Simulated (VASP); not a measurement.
# Ho2O (P4_2/nmc) in VASP: further runs, part 2 of 2

VASP 6.6.1.

### 3 Relaxation of shape and atoms at fixed volume, PBE (21.80 Å³/atom)

This run uses another cell than the first one, of 21.80 Å³/atom.

File INCAR:

```
SYSTEM = Ho2O
PREC = Accurate ; ENCUT = 600
EDIFF = 1E-7 ; ISMEAR = 0
SIGMA = 0.1 ; LREAL = .False.
LASPH = .True. ; NELM = 200
ALGO = Normal ; ISIF = 4
LWAVE = .False. ; LCHARG = .False.
GGA = PE ; IBRION = 2
NSW = 50 ; EDIFFG = -0.01
GGA_COMPAT = .False. ; NELMIN = 4
LMAXMIX = 6
```

File KPOINTS:

```
regular mesh
0
Gamma
  8 8 4
  0 0 0
```

File POSCAR:

```
Ho2O
1.0
    3.5919888688      0.0000000000      0.0000000000
    0.0000000000      3.5919888688      0.0000000000
    0.0000000000      0.0000000000     10.1391605599
Ho O
4 2
Direct
    0.5000000000      0.0000000000      0.1176268560
    0.5000000000      0.0000000000      0.6176268560
    0.0000000000      0.5000000000      0.3823731440
    0.0000000000      0.5000000000      0.8823731440
    0.0000000000      0.0000000000      0.5000000000
    0.5000000000      0.5000000000      0.0000000000
```

Potentials or basis: VASP PAW PBE potentials, release 64 (Ho_3, O), 4f in core.

Command:

```
$ cat potpaw_PBE.64/Ho_3/POTCAR potpaw_PBE.64/O/POTCAR > POTCAR
$ mpirun -np 1 vasp_std > vasp.out
```

OUTCAR:

```text
SYSTEM = Ho2O
   PREC = Accurate
   ENCUT = 600
   EDIFF = 1E-7
   ISMEAR = 0
   LREAL = .False.
   LASPH = .True.
   NELM = 200
   ISIF = 4
   GGA = PE
   IBRION = 2
   NSW = 50
   EDIFFG = -0.01
   NELMIN = 4

 ion  position               nearest neighbor table
   1  0.500  0.000  0.118-   6 2.16   6 2.16   4 3.48   4 3.48   4 3.48   4 3.48   3 3.70   3 3.70
                             3 3.70   3 3.70
   2  0.500  0.000  0.618-   5 2.16   5 2.16   3 3.48   3 3.48   3 3.48   3 3.48   4 3.70   4 3.70
                             4 3.70   4 3.70
   3  0.000  0.500  0.382-   5 2.16   5 2.16   2 3.48   2 3.48   2 3.48   2 3.48   1 3.70   1 3.70
                             1 3.70   1 3.70
   4  0.000  0.500  0.882-   6 2.16   6 2.16   1 3.48   1 3.48   1 3.48   1 3.48   2 3.70   2 3.70
                             2 3.70   2 3.70
   5  0.000  0.000  0.500-   2 2.16   3 2.16   3 2.16   2 2.16
   6  0.500  0.500  0.000-   1 2.16   4 2.16   1 2.16   4 2.16

  LATTYP: Found a simple tetragonal cell.
 ALAT       =     3.5919888688
 C/A-ratio  =     2.8227149165

  Lattice vectors:

 A1 = (   3.5919888688,   0.0000000000,   0.0000000000)
 A2 = (   0.0000000000,   3.5919888688,   0.0000000000)
 A3 = (   0.0000000000,   0.0000000000,  10.1391605599)

Analysis of symmetry for initial positions (statically):
[... 192 lines left out ...]
  -------------------------------------------------------------------------------------
  Total        7.0650864      7.0650864      6.8053487      0.0000000      0.0000000      0.0000000
  in kB       86.5278864     86.5278864     83.3468135      0.0000000      0.0000000      0.0000000
  external PRESSURE =      85.4675288 kB  Pullay stress =       0.0000000 kB
[... 187 lines left out ...]
--------------------------------------- Ionic step        6  -------------------------------------------

 number of electron      48.0000003 magnetization

 Free energy of the ion-electron system (eV)
  ---------------------------------------------------
  ext. energy  EPLUGINS =         0.00000000
  ---------------------------------------------------
  free energy    TOTEN  =       -39.19767483 eV

  energy without entropy =      -39.18347490  energy(sigma->0) =      -39.19057487

 E-fermi :   3.7617     XC(G=0): -10.1769

 val. band max:        3.7357622865   @ k =   0.3750   0.3750   0.0000
 cond. band min:       3.7673370424   @ k =   0.5000   0.5000   0.0000
 fundamental gap:      0.0315747559
 Fermi energy:         3.7616541883

 k-point     1 :       0.0000    0.0000    0.0000
  band No.  band energies     occupation
      1     -21.0065      2.00000
      2     -20.8487      2.00000
      3     -20.2723      2.00000
      4     -20.2723      2.00000
      5     -20.2198      2.00000
      6     -20.1993      2.00000
[... 733 lines left out ...]
     27       5.3184      0.00000
     28       5.3184      0.00000

 [... further k-points ...]

------------------------ aborting loop because EDIFF is reached ----------------------------------------

  FORCE on cell =-STRESS in cart. coord.  units (eV):
  Direction    XX          YY          ZZ          XY          YZ          ZX
  --------------------------------------------------------------------------------------
  -------------------------------------------------------------------------------------
  Total        6.0948267      6.0948267      6.0976386      0.0000000      0.0000000      0.0000000
  in kB       74.6448719     74.6448719     74.6793102      0.0000000      0.0000000      0.0000000
  external PRESSURE =      74.6563513 kB  Pullay stress =       0.0000000 kB
[... 21 lines left out ...]
  FREE ENERGIE OF THE ION-ELECTRON SYSTEM (eV)
  ---------------------------------------------------
  free  energy   TOTEN  =       -39.1976748332 eV

  energy  without entropy=      -39.1834749020  energy(sigma->0) =      -39.19057487

 reached required accuracy - stopping structural energy minimisation
```

CONTCAR:

```text
Ho2O
   1.00000000000000
     3.5830762476635907    0.0000000000000000    0.0000000000000000
     0.0000000000000000    3.5830762476635907    0.0000000000000000
     0.0000000000000000    0.0000000000000000   10.1896640268898793
  Ho              O
     4     2
Direct
     0.5000000000000000    0.0000000000000000    0.1204144329173573
     0.5000000000000000    1.0000000000000000    0.6204144329173572
     0.0000000000000000    0.5000000000000000    0.3795855670826426
     0.0000000000000000    0.5000000000000000    0.8795855670826428
     0.0000000000000000    0.0000000000000000    0.5000000000000000
     0.5000000000000000    0.5000000000000000    0.0000000000000000

  0.00000000E+00  0.00000000E+00  0.00000000E+00
  0.00000000E+00  0.00000000E+00  0.00000000E+00
  0.00000000E+00  0.00000000E+00  0.00000000E+00
  0.00000000E+00  0.00000000E+00  0.00000000E+00
  0.00000000E+00  0.00000000E+00  0.00000000E+00
  0.00000000E+00  0.00000000E+00  0.00000000E+00
```

Wall time 10 min (1 thread of Intel Xeon 6975P-C (Granite Rapids), shared host); peak memory 0.38 GiB.

Results:

- Free energy: -39.1977 eV
- Energy gained by relaxing: 3.6 meV/atom
- Ionic steps: 6
- Pressure after relaxing: 7.5 GPa
- Largest force after relaxing: 0.007 eV/Å
- Band gap on the k mesh: zero (bands 24 and 25 overlap by 0.06 eV)

Forces on the atoms (eV/Å):
```
Ho   0.000  0.000 -0.007
Ho   0.000  0.000 -0.007
Ho   0.000  0.000  0.007
Ho   0.000  0.000  0.007
O    0.000  0.000  0.000
O    0.000  0.000  0.000
```

The path:
| step | energy change (eV) | largest force (eV/Å) | pressure (GPa) | volume (Å³) |
| --- | --- | --- | --- | --- |
| 1 | 0.0000 | 0.4037 | 8.55 | 130.82 |
| 2 | -0.0195 | 0.0972 | 7.78 | 130.82 |
| 3 | -0.0207 | 0.0066 | 7.57 | 130.82 |
| 4 | -0.0207 | 0.0006 | 7.56 | 130.82 |
| 5 | -0.0211 | 0.0023 | 7.52 | 130.82 |
| 6 | -0.0217 | 0.0070 | 7.47 | 130.82 |

Final structure:
```
CELL_PARAMETERS angstrom
3.58308 0.00000 0.00000
0.00000 3.58308 0.00000
0.00000 0.00000 10.18966
ATOMIC_POSITIONS crystal
Ho 0.50000 0.00000 0.12041
Ho 0.50000 0.00000 0.62041
Ho 0.00000 0.50000 0.37959
Ho 0.00000 0.50000 0.87959
O 0.00000 0.00000 0.50000
O 0.50000 0.50000 0.00000
```

Caveat: spin-orbit coupling is left out, which moves the levels of the heavy elements; the 4f electrons are frozen in the core, so they carry no moment and show no levels; the run has no spin polarisation.

### 4 Relaxation of shape and atoms at fixed volume, PBE (22.52 Å³/atom)

This run uses another cell than the first one, of 22.52 Å³/atom.

File INCAR:

```
SYSTEM = Ho2O
ALGO     = Normal         ! electronic algorithm
EDIFF    = 1E-7           ! SCF threshold, eV
EDIFFG   = -0.01          ! ionic threshold
ENCUT    = 600            ! plane-wave cutoff, eV
GGA      = PE             ! functional
GGA_COMPAT= .FALSE.      
IBRION   = 2              ! ionic algorithm
ISIF     = 4              ! what is computed and relaxed
ISMEAR   = 0              ! smearing method
LASPH    = .TRUE.         ! aspherical terms in the spheres
LCHARG   = .FALSE.        ! write CHGCAR
LMAXMIX  = 6              ! l up to which the mixer works
LREAL    = .FALSE.        ! projectors in reciprocal space
LWAVE    = .FALSE.        ! write WAVECAR
NELM     = 200            ! most SCF steps
NELMIN   = 4            
NSW      = 50             ! ionic steps
PREC     = Accurate       ! precision mode
SIGMA    = 0.1            ! smearing width, eV
```

File KPOINTS:

```
k-points
0
G
  8 8 4
  0 0 0
```

File POSCAR:

```
Ho2O
1.0
    3.6335080123      0.0000000000      0.0000000000
    0.0000000000      3.6335080123      0.0000000000
    0.0000000000      0.0000000000     10.2354321009
Ho O
4 2
Direct
    0.5000000000      0.0000000000      0.1159569222
    0.5000000000      0.0000000000      0.6159569222
    0.0000000000      0.5000000000      0.3840430778
    0.0000000000      0.5000000000      0.8840430778
    0.0000000000      0.0000000000      0.5000000000
    0.5000000000      0.5000000000      0.0000000000
```

Potentials or basis: VASP PAW PBE potentials, release 64 (Ho_3, O), 4f in core.

Command:

```
$ cat potpaw_PBE.64/Ho_3/POTCAR potpaw_PBE.64/O/POTCAR > POTCAR
$ mpirun -np 1 vasp_std > vasp.out
```

OUTCAR:

```text
SYSTEM = Ho2O
   EDIFF = 1E-7
   EDIFFG = -0.01
   ENCUT = 600
   GGA = PE
   IBRION = 2
   ISIF = 4
   ISMEAR = 0
   LASPH = .TRUE.
   LREAL = .FALSE.
   NELM = 200
   NELMIN = 4
   NSW = 50
   PREC = Accurate

 ion  position               nearest neighbor table
   1  0.500  0.000  0.116-   6 2.17   6 2.17   4 3.50   4 3.50   4 3.50   4 3.50   3 3.76   3 3.76
                             3 3.76   3 3.76
   2  0.500  0.000  0.616-   5 2.17   5 2.17   3 3.50   3 3.50   3 3.50   3 3.50   4 3.76   4 3.76
                             4 3.76   4 3.76
   3  0.000  0.500  0.384-   5 2.17   5 2.17   2 3.50   2 3.50   2 3.50   2 3.50   1 3.76   1 3.76
                             1 3.76   1 3.76
   4  0.000  0.500  0.884-   6 2.17   6 2.17   1 3.50   1 3.50   1 3.50   1 3.50   2 3.76   2 3.76
                             2 3.76   2 3.76
   5  0.000  0.000  0.500-   2 2.17   3 2.17   3 2.17   2 2.17
   6  0.500  0.500  0.000-   1 2.17   4 2.17   1 2.17   4 2.17

  LATTYP: Found a simple tetragonal cell.
[... 404 lines left out ...]

 E-fermi :   3.5785     XC(G=0): -10.0306

 val. band max:        3.5290836115   @ k =   0.2500   0.2500   0.2500
 cond. band min:       3.5813501228   @ k =   0.5000   0.5000   0.0000
 fundamental gap:      0.0522665113
 Fermi energy:         3.5785354142

 k-point     1 :       0.0000    0.0000    0.0000
  band No.  band energies     occupation
      1     -21.1830      2.00000
      2     -21.0455      2.00000
      3     -20.5335      2.00000
      4     -20.5335      2.00000
      5     -20.4723      2.00000
      6     -20.4723      2.00000
[... 733 lines left out ...]
     27       5.1214      0.00000
     28       5.1214      0.00000

 [... further k-points ...]

------------------------ aborting loop because EDIFF is reached ----------------------------------------

  FORCE on cell =-STRESS in cart. coord.  units (eV):
  Direction    XX          YY          ZZ          XY          YZ          ZX
  --------------------------------------------------------------------------------------
  -------------------------------------------------------------------------------------
  Total        4.0460598      4.0460598      4.0331647      0.0000000      0.0000000      0.0000000
  in kB       47.9716272     47.9716272     47.8187379      0.0000000      0.0000000      0.0000000
  external PRESSURE =      47.9206641 kB  Pullay stress =       0.0000000 kB
[... 21 lines left out ...]
  FREE ENERGIE OF THE ION-ELECTRON SYSTEM (eV)
  ---------------------------------------------------
  free  energy   TOTEN  =       -39.3652226969 eV

  energy  without entropy=      -39.3513935898  energy(sigma->0) =      -39.35830814

 reached required accuracy - stopping structural energy minimisation
```

OSZICAR:

```text
N       E                     dE             d eps       ncg     rms          rms(c)
DAV:   1     0.666404886160E+03    0.66640E+03   -0.20825E+04  2712   0.183E+03
DAV:   2     0.845887361437E+02   -0.58182E+03   -0.57294E+03  3800   0.918E+02
[... 53 lines left out ...]
DAV:   1    -0.393671001614E+02   -0.21404E-02   -0.21206E-01  3808   0.374E+00    0.309E-01
DAV:   2    -0.393658227280E+02    0.12774E-02   -0.46240E-03  4200   0.804E-01    0.186E-01
DAV:   3    -0.393653338644E+02    0.48886E-03   -0.45398E-04  4512   0.204E-01    0.983E-02
DAV:   4    -0.393652199059E+02    0.11396E-03   -0.17473E-04  4664   0.118E-01    0.232E-02
DAV:   5    -0.393652223393E+02   -0.24334E-05   -0.24926E-05  4024   0.329E-02    0.138E-02
DAV:   6    -0.393652226903E+02   -0.35101E-06   -0.15154E-06  3724   0.111E-02    0.156E-03
DAV:   7    -0.393652226969E+02   -0.65957E-08   -0.89075E-08  1800   0.370E-03
   6 F= -.39365223E+02 E0= -.39358308E+02  d E =-.510779E-03
```

CONTCAR:

```text
Ho2O
   1.00000000000000
     3.6287622270808813   -0.0000000000000000   -0.0000000000000000
    -0.0000000000000000    3.6287622270808813   -0.0000000000000000
     0.0000000000000000    0.0000000000000000   10.2622219114386564
  Ho              O
     4     2
Direct
     0.5000000000000000    0.0000000000000000    0.1187317660093514
     0.5000000000000000    0.0000000000000000    0.6187317660093514
     0.0000000000000000    0.5000000000000000    0.3812682339906485
     0.0000000000000000    0.5000000000000000    0.8812682339906486
     1.0000000000000000    1.0000000000000000    0.5000000000000000
     0.5000000000000000    0.5000000000000000    1.0000000000000000

  0.00000000E+00  0.00000000E+00  0.00000000E+00
  0.00000000E+00  0.00000000E+00  0.00000000E+00
  0.00000000E+00  0.00000000E+00  0.00000000E+00
  0.00000000E+00  0.00000000E+00  0.00000000E+00
  0.00000000E+00  0.00000000E+00  0.00000000E+00
  0.00000000E+00  0.00000000E+00  0.00000000E+00
```

Wall time 9.5 min (1 thread of Intel Xeon 6975P-C (Granite Rapids), shared host); peak memory 0.36 GiB.

Results:

| Property | Result |
| --- | --- |
| Free energy | -39.3652 eV |
| Energy gained by relaxing | 3.5 meV/atom |
| Ionic steps | 6 |
| Pressure after relaxing | 4.8 GPa |
| Largest force after relaxing | 0.006 eV/Å |
| Band gap on the k mesh | zero (bands 24 and 25 overlap by 0.12 eV) |

Forces on the atoms (eV/Å):
```
Ho   0.000  0.000 -0.006
Ho   0.000  0.000 -0.006
Ho   0.000  0.000  0.006
Ho   0.000  0.000  0.006
O    0.000  0.000  0.000
O    0.000  0.000  0.000
```

The path:
```
step  energy change (eV)  largest force (eV/Å)  pressure (GPa)  volume (Å³)
   1              0.0000                0.3848            5.80       135.13
   2             -0.0187                0.1147            5.12       135.13
   3             -0.0205                0.0061            4.85       135.13
   4             -0.0205                0.0008            4.84       135.13
   5             -0.0207                0.0021            4.88       135.13
   6             -0.0210                0.0063            4.79       135.13
```

Final structure:
```
Ho O
1.0
     3.62876    0.00000    0.00000
     0.00000    3.62876    0.00000
     0.00000    0.00000   10.26222
Ho O
4 2
Direct
  0.50000 0.00000 0.11873
  0.50000 0.00000 0.61873
  0.00000 0.50000 0.38127
  0.00000 0.50000 0.88127
  0.00000 0.00000 0.50000
  0.50000 0.50000 0.00000
```

Caveat: spin-orbit coupling is left out, which moves the levels of the heavy elements; the 4f electrons are frozen in the core, so they carry no moment and show no levels; the run has no spin polarisation. Spin polarisation is off, so any magnetic state and its effect on volume and gap are missing.

### 5 Summary

| task | cell | gap on the mesh (eV) | pressure (GPa) | largest force (eV/Å) |
| --- | --- | --- | --- | --- |
| single point | a = 3.745, b = 3.745, c = 10.555 Å, 6 atoms, atomic positions A | none | -0.8 | 0.13 |
| relaxation of shape and atoms at fixed volume | relaxed from a = 3.592, b = 3.592, c = 10.139 Å, 6 atoms, atomic positions B | none | 7.5 | 0.01 |
| relaxation of shape and atoms at fixed volume | relaxed from a = 3.634, b = 3.634, c = 10.235 Å, 6 atoms, atomic positions C | none | 4.8 | 0.01 |

Alike in all rows: level PBE; potentials or basis VASP PAW PBE potentials, release 64 (Ho_3, O), 4f in core; no spin polarisation; k mesh 8 × 8 × 4; cutoff (eV) 600; smearing gaussian 0.1 eV.

Caveats: spin-orbit coupling is left out, which moves the levels of the heavy elements; the 4f electrons are frozen in the core, so they carry no moment and show no levels; the run has no spin polarisation.

Absolute energies hang on the potentials; compare differences alone.

The gap in the log of VASP goes by the Fermi energy; the results here count the filled bands.